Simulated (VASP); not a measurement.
Input of a VASP 6.6.1 run:

File INCAR:

```
SYSTEM = Be3N2
ALGO = Normal ; EDIFF = 1E-6
ENCUT = 600 ; GGA = CA
GGA_COMPAT = .False. ; ISIF = 2
ISMEAR = 0 ; LASPH = .True.
LCHARG = .False. ; LREAL = .False.
LWAVE = .False. ; NBANDS = 16
NELM = 120 ; PREC = Accurate
SIGMA = 0.05
```

KPOINTS

```
k-points
0
Gamma
  9 9 6
  0 0 0
```

File POSCAR:

```
Be3N2
1.0
    2.8177777140      0.0000000000      0.0000000000
   -1.4088888570      2.4402670826      0.0000000000
    0.0000000000      0.0000000000      4.7370273300
Be N
3 2
Direct
    0.0000000000      0.0000000000      0.0000000000
    0.6666666667      0.3333333333      0.6496330000
    0.3333333333      0.6666666667      0.3503670000
    0.3333333333      0.6666666667      0.7470580000
    0.6666666667      0.3333333333      0.2529420000
```

Potentials or basis: VASP PAW LDA potentials, release 64 (Be, N).

Run with:

```bash
$ cat potpaw_LDA.64/Be/POTCAR potpaw_LDA.64/N/POTCAR > POTCAR
$ mpirun -np 1 vasp_std > vasp.out
```

What does it give for the band gap on the k mesh?

4.19 eV (least direct gap 5.85 eV).

What does it give for the pressure?

-12.0 GPa.

What does it give for the largest force?

0.125 eV/Å.

Stress tensor (GPa, compression positive):
```
-10.64   0.00   0.00
  0.00 -10.64   0.00
  0.00   0.00 -14.85
```

Caveat: the cell differs from its parent crystal (strain +0.000 along x and y, +0.015 along z); the cell stands under tension. A k mesh can miss the band edges.

Run time: the LDA single point behind this (5 atoms in its input) needed 32 s of wall time on one MPI rank of Intel Xeon (Emerald Rapids). The host was shared with other jobs.
